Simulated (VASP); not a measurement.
# Co4C in VASP: further runs

Runs on Co4C. Level: PBEsol. Tasks: relaxation of the atoms, single point.

All numbers are computed with VASP 6.6.1; they aren't measurements. Logs are shortened: lines on timing, memory, paths and dates and some standing lists are left out, and cuts for length are marked.

## (1) The cell of the first run

The cell holds a slab with vacuum, 5 atoms: a = 2.456 Å, b = 2.456 Å, c = 24.954 Å, α = 90.00°, β = 90.00°, γ = 120.00°.

## (2) Relaxation of the atoms, PBEsol, collinear spin, ferromagnetic start

INCAR reads:

```
  PREC = Accurate
  ENCUT = 520
  EDIFF = 1E-6
  ISMEAR = 0
  SIGMA = 0.1
  LREAL = False
  LASPH = True
  NELM = 150
  ALGO = Normal
  ISIF = 2
  LWAVE = False
  LCHARG = False
  ISPIN = 2
  MAGMOM = 1.94 1.89 1.88 1.92 2
  LORBIT = 11
  LMAXMIX = 4
  LDIPOL = True
  IDIPOL = 3
  DIPOL = 0.5 0.5 0.500
  GGA = PS
  IBRION = 2
  NSW = 90
  EDIFFG = -0.03
  KPAR = 2
```

KPOINTS reads:

```
regular mesh
0
Gamma
  12 12 1
```

POSCAR reads:

```
Co4C
1.0
    2.4564222732      0.0000000000      0.0000000000
   -1.2282111366      2.1273240910      0.0000000000
    0.0000000000      0.0000000000     24.9541203316
Co C
4 1
Selective dynamics
Direct
    0.6666666667      0.3333333333      0.3406251107  F F F
    0.3333333333      0.6666666667      0.4201593419  F F F
    0.6666666667      0.3333333333      0.5015769988  T T T
    0.3333333333      0.6666666667      0.5785552670  T T T
    0.3333333333      0.6666666667      0.6595038227  T T T
```

Potentials or basis: VASP PAW PBE potentials, release 64 (Co, C).

The run is started by

```bash
$ cat potpaw_PBE.64/Co/POTCAR potpaw_PBE.64/C/POTCAR > POTCAR
$ mpirun -np 2 vasp_std > vasp.out
```

OUTCAR:

```text
PREC = Accurate
   ENCUT = 520
   EDIFF = 1E-6
   ISMEAR = 0
   LREAL = False
   LASPH = True
   NELM = 150
   ISIF = 2
   ISPIN = 2
   LORBIT = 11
   GGA = PS
   IBRION = 2
   NSW = 90
   EDIFFG = -0.03

 ion  position               nearest neighbor table
   1  0.667  0.333  0.341-   2 2.44   2 2.44   2 2.44
   2  0.333  0.667  0.420-   1 2.44   1 2.44   1 2.44   3 2.48   3 2.48   3 2.48
   3  0.667  0.333  0.502-   4 2.39   4 2.39   4 2.39   2 2.48   2 2.48   2 2.48
   4  0.333  0.667  0.579-   5 2.02   3 2.39   3 2.39   3 2.39
   5  0.333  0.667  0.660-   4 2.02

  LATTYP: Found a hexagonal cell.
 ALAT       =     2.4564222732
 C/A-ratio  =    10.1587258037

  Lattice vectors:

 A1 = (   2.4564222732,   0.0000000000,   0.0000000000)
 A2 = (  -1.2282111366,   2.1273240910,   0.0000000000)
 A3 = (   0.0000000000,   0.0000000000,  24.9541203316)

Analysis of symmetry for initial positions (statically):
=====================================================================
 Subroutine PRICEL returns:
 Original cell was already a primitive cell.

 Routine SETGRP: Setting up the symmetry group for a
 hexagonal supercell.

 Subroutine GETGRP returns: Found  6 space group operations
 (whereof  6 operations were pure point group operations)
 out of a pool of 24 trial point group operations.

The static configuration has the point symmetry C_3v.

Analysis of symmetry for dynamics (positions and initial velocities):
=====================================================================
 Subroutine PRICEL returns:
 Original cell was already a primitive cell.

 Routine SETGRP: Setting up the symmetry group for a
 hexagonal supercell.

 Subroutine GETGRP returns: Found  6 space group operations
 (whereof  6 operations were pure point group operations)
 out of a pool of 24 trial point group operations.

The dynamic configuration has the point symmetry C_3v.

Analysis of constrained symmetry for selective dynamics:
=====================================================================
 Subroutine PRICEL returns:
 Original cell was already a primitive cell.

 Routine SETGRP: Setting up the symmetry group for a
 hexagonal supercell.

 Subroutine GETGRP returns: Found  6 space group operations
 (whereof  6 operations were pure point group operations)
 out of a pool of 24 trial point group operations.

The constrained configuration has the point symmetry C_3v.

Analysis of structural, dynamic, and magnetic symmetry:
=====================================================================
 Subroutine PRICEL returns:
 Original cell was already a primitive cell.

 Routine SETGRP: Setting up the symmetry group for a
 hexagonal supercell.

 Subroutine GETGRP returns: Found  6 space group operations
 (whereof  6 operations were pure point group operations)
 out of a pool of 24 trial point group operations.

The overall configuration has the point symmetry C_3v.

 Subroutine INISYM returns: Found  6 space group operations
 (whereof  6 operations are pure point group operations),
 and found     1 'primitive' translations

----------------------------------------------------------------------------------------

                                     Primitive cell

  volume of cell :     130.4004

  direct lattice vectors                    reciprocal lattice vectors
     2.456422273  0.000000000  0.000000000     0.407096130  0.235037060  0.000000000
    -1.228211137  2.127324091  0.000000000     0.000000000  0.470074120  0.000000000
     0.000000000  0.000000000 24.954120332     0.000000000  0.000000000  0.040073542

  length of vectors
     2.456422273  2.456422273 24.954120332     0.470074120  0.470074120  0.040073542

  position of ions in fractional coordinates (direct lattice)
     0.666666667  0.333333333  0.340625111
     0.333333333  0.666666667  0.420159342
[... 75 lines left out ...]
   ENCUT  =  520.0 eV  38.22 Ry    6.18 a.u.   4.57  4.57 46.40*2*pi/ulx,y,z
   NELM   =    150;   NELMIN=  2; NELMDL= -5     # of ELM steps
   EDIFF  = 0.1E-05   stopping-criterion for ELM
   LREAL  =      F    real-space projection
   EDIFFG = -.3E-01   stopping-criterion for IOM
   NSW    =     90    number of steps for IOM
   IBRION =      2    ionic relax: 0-MD 1-quasi-New 2-CG
   NFREE  =      1    steps in history (QN), initial steepest desc. (CG)
   ISIF   =      2    stress and relaxation
   ISYM   =      2    0-nonsym 1-usesym 2-fastsym
   POTIM  = 0.5000    time-step for ionic-motion
   TEBEG  =    0.0;   TEEND  =   0.0 temperature during run
   PSTRESS=    0.0 pullay stress
   NELECT =      40.0000    total number of electrons
   NUPDOWN=      -1.0000    fix difference up-down
   EMIN   =  10.00;   EMAX   =-10.00  energy-range for DOS
   EFERMI =   0.00;   METHOD = LEGACY
   ISMEAR =     0;   SIGMA  =   0.10  broadening in eV -4-tet -1-fermi 0-gaus
   EFERMI_NEDOS =   21; number of points for ismear=-14 and -15
   IALGO  =     38    algorithm
   IMIX   =      4    mixing-type and parameters
     AMIX     =   0.40;   BMIX     =  1.00
     AMIX_MAG =   1.60;   BMIX_MAG =  1.00
  volume/ion in A,a.u.               =      26.08       176.00
  Fermi-wavevector in a.u.,A,eV,Ry     =   1.104083  2.086415 16.585501  1.219000
  Thomas-Fermi vector in A             =   2.240551
   LORBIT       =     11    0 simple, 1 ext, 2 COOP (PROOUT), +10 PAW based schemes
   GGA     = PS    functional components
   LHFCALC =     F    Hartree Fock is set to
   AEXX    =    0.0000 exact exchange contribution
   IVDW    =     0    specifies the selected vdW correction
   LEPSILON=     F    determine dielectric tensor
   LRPA    =     F    only Hartree local field effects (RPA)
 conjugate gradient relaxation of ions
 spin polarized calculation
 Gauss-broadening in eV      SIGMA  =   0.10
  energy-cutoff  :      520.00
  volume of cell :      130.40
 maximum number of plane-waves:      3566
   NGX =  9   NGY =  9   NGZ = 93

--------------------------------------- Ionic step        1  -------------------------------------------

 number of electron      39.9999975 magnetization       6.0423540

 Free energy of the ion-electron system (eV)
  ---------------------------------------------------
  ext. energy  EPLUGINS =         0.00000000
  ---------------------------------------------------
  free energy    TOTEN  =       -34.97812490 eV

  energy without entropy =      -34.95214890  energy(sigma->0) =      -34.96513690

------------------------ aborting loop because EDIFF is reached ----------------------------------------

  FORCE on cell =-STRESS in cart. coord.  units (eV):
  Direction    XX          YY          ZZ          XY          YZ          ZX
  --------------------------------------------------------------------------------------
  -------------------------------------------------------------------------------------
  Total       -3.7684718     -3.7684718     -4.7900414      0.0000000     -0.0000000      0.0000000
  in kB      -46.3016968    -46.3016968    -58.8533104      0.0000000     -0.0000000      0.0000000
  external PRESSURE =     -50.4855680 kB  Pullay stress =       0.0000000 kB
[... 98 lines left out ...]
  FREE ENERGIE OF THE ION-ELECTRON SYSTEM (eV)
  ---------------------------------------------------
  free  energy   TOTEN  =       -35.3339314831 eV

  energy  without entropy=      -35.3023558163  energy(sigma->0) =      -35.31814365

 dipolmoment           0.000000      0.000000     -0.026142 electrons x Angstroem

[... ionic steps 4 to 16 ...]

--------------------------------------- Ionic step       17  -------------------------------------------

 number of electron      39.9999974 magnetization       4.5423592

------------------------ aborting loop because EDIFF is reached ----------------------------------------
[... 73 lines left out ...]
--------------------------------------- Ionic step       19  -------------------------------------------

 number of electron      39.9999975 magnetization       4.5420101

 dipolmoment           0.000000      0.000000      0.051658 electrons x Angstroem

 Free energy of the ion-electron system (eV)
  ---------------------------------------------------
  ext. energy  EPLUGINS =         0.00000000
  ---------------------------------------------------
  free energy    TOTEN  =       -35.50922452 eV

  energy without entropy =      -35.48017002  energy(sigma->0) =      -35.49469727

 E-fermi :   0.0532     XC(G=0):  -5.8749

 val. band max:        0.0474295041   @ k =   0.2500   0.0000   0.0000
 cond. band min:       0.0583419023   @ k =   0.2500   0.1667   0.0000
 fundamental gap:      0.0109123982
 Fermi energy:         0.0531967337

 spin component 1

 k-point     1 :       0.0000    0.0000    0.0000
  band No.  band energies     occupation
      1     -12.8358      1.00000
      2      -8.6274      1.00000
      3      -7.1008      1.00000
      4      -5.6439      1.00000
      5      -5.1620      1.00000
      6      -3.5930      1.00000
[... 597 lines left out ...]
     28       6.3577      0.00000
     29       6.9205      0.00000
 Fermi energy:         0.0531967337

 spin component 2

 k-point     1 :       0.0000    0.0000    0.0000
  band No.  band energies     occupation
      1     -12.8846      1.00000
      2      -8.5429      1.00000
      3      -7.0145      1.00000
      4      -5.4114      1.00000
      5      -4.6275      1.00000
      6      -3.6047      1.00000
[... 597 lines left out ...]
     28       7.0272      0.00000
     29       7.2836      0.00000

------------------------ aborting loop because EDIFF is reached ----------------------------------------

 vacuum level on the upper side and lower side of the slab       (xc-potential included)         0.882        -0.865

  FORCE on cell =-STRESS in cart. coord.  units (eV):
  Direction    XX          YY          ZZ          XY          YZ          ZX
  --------------------------------------------------------------------------------------
  -------------------------------------------------------------------------------------
  Total       -1.6808630     -1.6808630     -0.6151633      0.0000000      0.0000000      0.0000000
  in kB      -20.6520869    -20.6520869     -7.5582638      0.0000000      0.0000000      0.0000000
  external PRESSURE =     -16.2874792 kB  Pullay stress =       0.0000000 kB
[... 20 lines left out ...]
  FREE ENERGIE OF THE ION-ELECTRON SYSTEM (eV)
  ---------------------------------------------------
  free  energy   TOTEN  =       -35.5092245176 eV

  energy  without entropy=      -35.4801700184  energy(sigma->0) =      -35.49469727

 reached required accuracy - stopping structural energy minimisation

 vacuum level on the upper side and lower side of the slab         7.035         5.250

 total charge

# of ion       s       p       d       tot
------------------------------------------
    1        0.497   0.435   7.241   8.173
    2        0.506   0.569   7.288   8.363
    3        0.505   0.540   7.277   8.322
    4        0.557   0.646   7.487   8.690
    5        1.036   1.104   0.000   2.141
--------------------------------------------------
tot          3.100   3.294  29.294  35.688

 magnetization (x)

# of ion       s       p       d       tot
------------------------------------------
    1       -0.010  -0.037   1.780   1.733
    2       -0.014  -0.046   1.700   1.639
    3       -0.008  -0.035   1.628   1.585
    4        0.001  -0.016  -0.335  -0.350
    5       -0.002  -0.014   0.000  -0.015
--------------------------------------------------
tot         -0.033  -0.148   4.774   4.593
```

Wall time 21 min (2 MPI ranks of Intel Xeon 6975P-C (Granite Rapids), shared host); peak memory 0.35 GiB.

What came out:

| Property | Result |
| --- | --- |
| Free energy | -35.5092 eV |
| Energy gained by relaxing | 106.2 meV/atom |
| Ionic steps | 19 |
| Net moment | 4.54 μB per cell |
| Site moments | Co +1.73, +1.64, +1.58, -0.35; C -0.01 μB |
| Valence electrons inside the program's atomic spheres | Co 8.17, 8.36, 8.32, 8.69; C 2.14 |

The path:
```tsv
step	energy change (eV)	largest force on free atoms (eV/Å)	pressure (GPa)
1	0.0000	2.2596	-5.05
2	-0.3989	1.7097	-4.15
3	-0.3558	3.5209	0.52
4	-0.4731	1.2947	-3.60
5	-0.5183	0.5376	-1.90
6	-0.5218	0.2380	-2.40
7	-0.5221	0.1403	-2.25
8	-0.5233	0.1625	-2.16
9	-0.5252	0.2243	-1.95
10	-0.5260	0.1419	-1.99
11	-0.5268	0.1474	-2.08
12	-0.5274	0.1346	-2.05
13	-0.5289	0.0974	-1.97
14	-0.5306	0.0903	-1.81
15	-0.5283	0.1759	-1.45
16	-0.5309	0.0864	-1.72
17	-0.5308	0.1227	-1.53
18	-0.5310	0.0316	-1.65
19	-0.5311	0.0171	-1.63
```

Final structure:
```yaml
crystal:
  lattice:
    - [2.45642, 0.00000, 0.00000]
    - [-1.22821, 2.12732, 0.00000]
    - [0.00000, 0.00000, 24.95412]
  atoms:
    - { symbol: Co, position: [0.66667, 0.33333, 0.34063] }
    - { symbol: Co, position: [0.33333, 0.66667, 0.42016] }
    - { symbol: Co, position: [0.66667, 0.33333, 0.49913] }
    - { symbol: Co, position: [0.33333, 0.66667, 0.58316] }
    - { symbol: C, position: [0.33333, 0.66667, 0.64943] }
```

Levels at points of the mesh, in eV from the Fermi level:
Spin up:
| k point | band 19 | band 20 | band 21 | band 22 | band 23 | band 24 | band 25 | band 26 |
| --- | --- | --- | --- | --- | --- | --- | --- | --- |
| (0.00, 0.00, 0.00) | -1.44 | -1.11 | -1.11 | -0.89 | -0.89 | -0.71 | -0.71 | -0.16 |
| (0.50, 0.00, 0.00) | -0.58 | -0.47 | -0.44 | 0.70 | 1.07 | 1.65 | 2.93 | 3.15 |
Spin down:
```csv
k point,band 15,band 16,band 17,band 18,band 19,band 20,band 21,band 22
"(0.00, 0.00, 0.00)",-1.03,-0.89,-0.89,-0.69,-0.69,-0.04,0.17,0.17
"(0.50, 0.00, 0.00)",0.05,0.08,0.19,0.54,1.01,1.27,1.35,1.46
```

Caveat: the PAW data sets were made with another functional, which shifts forces and pressure a little.

## (3) Single point, PBEsol, collinear spin, ferromagnetic start

INCAR reads:

```
PREC = Accurate
ENCUT = 520
EDIFF = 1E-6
ISMEAR = 0
SIGMA = 0.1
LREAL = F
LASPH = T
NELM = 200
ALGO = Normal
ISIF = 2
LWAVE = F
LCHARG = F
ISPIN = 2
MAGMOM = 1.94 1.89 1.88 1.92 2
LORBIT = 11
LMAXMIX = 4
LDIPOL = T
IDIPOL = 3
DIPOL = 0.5 0.5 0.495
GGA = PS
NBANDS = 48
GGA_COMPAT = F
NELMDL = -8
```

KPOINTS is that of step 2.

POSCAR reads:

```
Co4C
1.0
    2.4564222732      0.0000000000      0.0000000000
   -1.2282111366      2.1273240910      0.0000000000
    0.0000000000      0.0000000000     24.9541203316
Co C
4 1
Direct
    0.6666666667      0.3333333333      0.3406251107
    0.3333333333      0.6666666667      0.4201593419
    0.6666666667      0.3333333333      0.4992249583
    0.3333333333      0.6666666667      0.5850433724
    0.0000000000      0.0000000000      0.6280213822
```

Potentials or basis: VASP PAW PBE potentials, release 64 (Co_sv, C).

The run is started by

```bash
$ cat potpaw_PBE.64/Co_sv/POTCAR potpaw_PBE.64/C/POTCAR > POTCAR
$ mpirun -np 1 vasp_std > vasp.out
```

Wall time 7.1 min (1 thread of Intel Xeon 6975P-C (Granite Rapids), shared host); peak memory 0.39 GiB.

It converged, with:

| Item | Value |
| --- | --- |
| Free energy | -36.9199 eV |
| Largest force | 0.252 eV/Å |
| Net moment | 5.56 μB per cell |
| Site moments | Co +1.74, +1.69, +1.71, +0.36; C +0.10 μB |
| Valence electrons inside the program's atomic spheres | Co 15.04, 15.07, 15.05, 15.35; C 2.31 |

Forces in eV/Å, atoms in the order of the input:
```
Co   0.000  0.000  0.252
Co   0.000  0.000 -0.246
Co   0.000  0.000 -0.002
Co   0.000  0.000 -0.015
C    0.000  0.000  0.011
```

Levels at points of the mesh, in eV from the Fermi level:
Spin up:
```csv
k point,band 35,band 36,band 37,band 38,band 39,band 40,band 41,band 42,band 43,band 44
"(0.00, 0.00, 0.00)",-1.60,-1.60,-1.20,-1.20,-0.90,-0.90,-0.51,0.23,4.90,5.45
"(0.50, 0.00, 0.00)",-0.57,-0.54,-0.50,-0.43,0.52,1.17,1.79,3.04,4.08,6.69
```
Spin down:
| k point | band 30 | band 31 | band 32 | band 33 | band 34 | band 35 | band 36 | band 37 |
| --- | --- | --- | --- | --- | --- | --- | --- | --- |
| (0.00, 0.00, 0.00) | -1.08 | -0.97 | -0.97 | -0.73 | -0.73 | -0.18 | 0.15 | 0.15 |
| (0.50, 0.00, 0.00) | -0.69 | -0.16 | 0.05 | 0.39 | 0.52 | 1.00 | 1.17 | 1.25 |

Caveat: the PAW data sets were made with another functional, which shifts forces and pressure a little.
